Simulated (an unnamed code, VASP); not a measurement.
# SnO in VASP and in the unnamed code

Contents of INCAR:

```
ALGO = Normal ; EDIFF = 1E-6
ENCUT = 520 ; GGA = PE
ISIF = 2 ; ISMEAR = 1
LASPH = True ; LCHARG = False
LREAL = False ; LWAVE = False
NBANDS = 50 ; NELM = 80
PREC = Accurate ; SIGMA = 0.01
```

The input KPOINTS:

```
k-points
0
Gamma
  10 10 4
```

Contents of POSCAR:

```
SnO
1.0
    2.5000000000     -2.8600000000      0.0000000000
    2.5000000000      2.8600000000      0.0000000000
    0.0000000000      0.0000000000     11.1200000000
Sn O
4 4
Direct
    0.0000000000      0.0000000000      0.0000000000
    0.0000000000      0.0000000000      0.5000000000
    0.5590000000      0.4410000000      0.2540000000
    0.4410000000      0.5590000000      0.7540000000
    0.9300000000      0.4300000000      0.3800000000
    0.0700000000      0.5700000000      0.8800000000
    0.5700000000      0.0700000000      0.3800000000
    0.4300000000      0.9300000000      0.8800000000
```

Input for the unnamed code:

```yaml
crystal:
  lattice:
    - [2.5, -2.86, 0.0]
    - [2.5, 2.86, 0.0]
    - [0.0, 0.0, 11.12]
  atoms:
    - { symbol: Sn, position: [0.0, 0.0, 0.0] }
    - { symbol: Sn, position: [0.0, 0.0, 0.5] }
    - { symbol: Sn, position: [0.559, 0.441, 0.254] }
    - { symbol: Sn, position: [0.441, 0.559, 0.754] }
    - { symbol: O, position: [0.93, 0.43, 0.38] }
    - { symbol: O, position: [0.07, 0.57, 0.88] }
    - { symbol: O, position: [0.57, 0.07, 0.38] }
    - { symbol: O, position: [0.43, 0.93, 0.88] }
basis:
  ecutwfc: 420
kpoints:
  mp_grid: { grid: [10, 10, 4] }
hamiltonian:
  xc: pbe
scf:
  occupations: { method: methfessel_paxton, width: 0.01 }
output:
  forces: true
  stress: true
  eigenvalues: true
```

Alike in both runs: task single point; functional PBE; k mesh 10 × 10 × 4; occupations methfessel-paxton of order 1, width 0.01 eV; no spin polarisation.

|  | VASP | unnamed code |
| --- | --- | --- |
| version | VASP 6.6.1 | unnamed code |
| potentials or method | VASP PAW PBE potentials, release 64 (Sn_d, O) | scalar-relativistic, plane waves, PAW |
| plane-wave cutoff (eV) | 520 | 420 |
| valence electrons in the cell | 80 | 80 |

|  | VASP | unnamed code | unnamed code less VASP |
| --- | --- | --- | --- |
| gap on the k mesh at the Fermi level (eV) | none | none | - |
| pressure (GPa) | 10.2 | 10.0 | -0.17 |
| traceless stress, the component that is largest in VASP (GPa) | 20.55 | 20.64 | +0.092 |
| rms of the force components (eV/Å) | 3.732 | 3.709 | -0.0236 |

Atom by atom the forces differ by 0.044 eV/Å (rms over components). A gap of «none» marks a metal or a gap that the smearing closes. The functional is the same, so the differences come from potentials, cutoffs and numerics.

How long it took:

- unnamed code: 60 s of wall time on 2 threads of an Intel Xeon at 2.5 GHz (Skylake/Cascade Lake), started by `dft run input.yaml --threads 2 --pin off --max-ram 5120MiB --backend cpu --events-out ev --progress --plain --runs-dir out`.

Each run was timed once on a shared host, so it is rough. A run may also have computed things that aren't shown. The unnamed code was a development build. These times show the scale of the cost.
